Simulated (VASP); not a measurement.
Wanted: the native input for a VASP 6.6.1 run.

- Task: relaxation of cell and atoms
- Functional: PBEsol
- Potentials or basis: VASP PAW PBE potentials, release 64 (Ba_sv, Sb, Bi_d)
- Cutoff: 600 eV
- k mesh: 6 × 6 × 6
- Occupations: fermi-dirac, width 0.1 eV
- Spin: no spin polarisation
- Dipole correction: no
- Further INCAR settings: ALGO = Normal; EDIFF = 1e-06; IBRION = 2; EDIFFG = -0.01; NSW = 80; ISIF = 3

The structure of Ba2BiSb2 lies in POSCAR:

```
Ba2BiSb2
1.0
   -2.4013000000      3.8439000000      4.9500000000
    2.4013000000     -3.8439000000      4.9500000000
    2.4013000000      3.8439000000     -4.9500000000
Ba Sb Bi
2 2 1
Direct
    0.7202100000      0.2202100000      0.5000000000
    0.2797900000      0.7797900000      0.5000000000
    0.7016000000      0.5000000000      0.2016000000
    0.2984000000      0.5000000000      0.7984000000
    0.0000000000      0.0000000000      0.0000000000
```

The input as run:

INCAR

```
ALGO     = Normal         # electronic algorithm
EDIFF    = 1E-6           # SCF threshold, eV
EDIFFG   = -0.01          # ionic threshold
ENCUT    = 600            # plane-wave cutoff, eV
GGA      = PS             # functional
IBRION   = 2              # ionic algorithm
ISIF     = 3              # what is computed and relaxed
ISMEAR   = -1             # smearing method
LASPH    = True           # aspherical terms in the spheres
LCHARG   = False          # write CHGCAR
LREAL    = False          # projectors in reciprocal space
LWAVE    = False          # write WAVECAR
NELM     = 80             # most SCF steps
NSW      = 80             # ionic steps
PREC     = Accurate       # precision mode
SIGMA    = 0.1            # smearing width, eV
```

KPOINTS

```
k-points
0
Gamma
  6 6 6
```

Potentials or basis: VASP PAW PBE potentials, release 64 (Ba_sv, Sb, Bi_d).

Launch:

```sh
$ cat potpaw_PBE.64/Ba_sv/POTCAR potpaw_PBE.64/Sb/POTCAR potpaw_PBE.64/Bi_d/POTCAR > POTCAR
$ mpirun -np 1 vasp_std > vasp.out
```

Results of the run:

| Property | Result |
| --- | --- |
| Relaxed volume | 35.80 Å³/atom |
| Relaxed cell | a = 6.681 Å, b = 6.681 Å, c = 6.681 Å, α = 137.90°, β = 112.03°, γ = 83.28° |
| Space group after relaxing (to 0.1 Å) | Immm (No. 71) |
| Energy gained by relaxing | 5.6 meV/atom |
| Ionic steps | 11 |
| Pressure after relaxing | 0.0 GPa |
| Band gap on the k mesh | zero (an odd number of electrons rules out a gap without spin polarisation) |

Caveat: the PAW data sets were made with another functional, which shifts forces and pressure a little; spin-orbit coupling is left out, which moves the levels of the heavy elements.

Run time: 60 min on 1 thread of Intel Xeon 8259CL, with other jobs on the host, peak memory 0.63 GiB.
